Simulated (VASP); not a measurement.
Wanted: the native input for a VASP 6.6.1 run.

```yaml
Task: single point
Functional: LDA
Potentials_or_basis: VASP PAW LDA potentials, release 64 (Hf_pv, N)
Cutoff: 600 eV
k_mesh: 15 × 15 × 15
Occupations: fermi-dirac, width 0.1 eV
Spin: no spin polarisation
Dipole_correction: no
Further_INCAR_settings: ALGO = Normal; EDIFF = 1e-06; NBANDS = 14
```

The structure of HfN (rocksalt type) lies in POSCAR:

```
HfN
1.0
    0.0000000000      2.1409104247      2.1409104247
    2.1409104247      0.0000000000      2.1409104247
    2.1409104247      2.1409104247      0.0000000000
Hf N
1 1
Direct
    0.0000000000      0.0000000000      0.0000000000
    0.5000000000      0.5000000000      0.5000000000
```

One way to write it, as run:

INCAR

```
SYSTEM = HfN
PREC = Accurate ; ENCUT = 600
EDIFF = 1E-6 ; ISMEAR = -1
SIGMA = 0.1 ; LREAL = .False.
LASPH = .True. ; NELM = 120
ALGO = Normal ; ISIF = 2
LWAVE = .False. ; LCHARG = .False.
NBANDS = 14 ; GGA_COMPAT = .False.
```

KPOINTS

```
regular mesh
0
Gamma
  15 15 15
  0 0 0
```

Potentials or basis: VASP PAW LDA potentials, release 64 (Hf_pv, N).

Command:

```bash
$ cat potpaw_LDA.64/Hf_pv/POTCAR potpaw_LDA.64/N/POTCAR > POTCAR
$ mpirun -np 1 vasp_std > vasp.out
```

It gave:

* Pressure: 49.8 GPa
* Band gap on the k mesh: zero (an odd number of electrons rules out a gap without spin polarisation)

Caveat: the cell stands under pressure; spin-orbit coupling is left out, which moves the levels of the heavy elements; an odd number of electrons without spin polarisation forces a metal; a magnetic or distorted state may lie lower.

Run time: 52 s on 1 thread of AMD EPYC (Zen 3) (shared host), peak memory 0.13 GiB.
